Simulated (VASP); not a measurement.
A run of VASP 6.6.1 is set up as follows.

File INCAR:

```
SYSTEM = SiO2
ALGO     = Normal         ! electronic algorithm
EDIFF    = 1E-6           ! SCF threshold, eV
ENCUT    = 600            ! plane-wave cutoff, eV
GGA      = CA             ! functional
GGA_COMPAT= .False.      
ISIF     = 2              ! what is computed and relaxed
ISMEAR   = 0              ! smearing method
LASPH    = .True.         ! aspherical terms in the spheres
LCHARG   = .False.        ! write CHGCAR
LORBIT   = 11             ! projections on sites
LORBMOM  = .True.       
LREAL    = .False.        ! projectors in reciprocal space
LSORBIT  = .True.         ! spin-orbit coupling
LWAVE    = .False.        ! write WAVECAR
MAGMOM   = 0 0 0 0 0 0 0 0 0 0 0 0 0 0 0 0 0 0 ! initial moments
NBANDS   = 48             ! bands
NELM     = 200            ! most SCF steps
PREC     = Accurate       ! precision mode
SIGMA    = 0.01           ! smearing width, eV
```

KPOINTS

```
k-points
0
Gamma
  6 6 6
  0 0 0
```

POSCAR

```
SiO2
1.0
   -2.4644182068      2.4644182068      3.6415880013
    2.4644182068     -2.4644182068      3.6415880013
    2.4644182068      2.4644182068     -3.6415880013
Si O
2 4
Direct
    0.0000000000      0.0000000000      0.0000000000
    0.7500000000      0.2500000000      0.5000000000
    0.9738761264      0.6250000000      0.8488761264
    0.3750000000      0.2238761264      0.3488761264
    0.7761238736      0.1250000000      0.1511238736
    0.8750000000      0.0261238736      0.6511238736
```

Potentials or basis: VASP PAW LDA potentials, release 64 (Si, O).

Run with:

```bash
$ cat potpaw_LDA.64/Si/POTCAR potpaw_LDA.64/O/POTCAR > POTCAR
$ mpirun -np 1 vasp_ncl > vasp.out
```

**Question.** What does it give for the largest force?

**Answer.** 0.022 eV/Å.

**Question.** What does it give for the pressure?

**Answer.** 0.3 GPa.

Forces on the atoms (eV/Å):
```
Si   0.000  0.000  0.000
Si   0.000  0.000  0.000
O    0.000  0.022  0.000
O    0.022  0.000  0.000
O    0.000 -0.022  0.000
O   -0.022  0.000  0.000
```

Timing: the LDA single point with spin-orbit coupling behind this (6 atoms in its input) took 17 min on one MPI rank of virtual AMD Turin. The host was shared with other jobs.
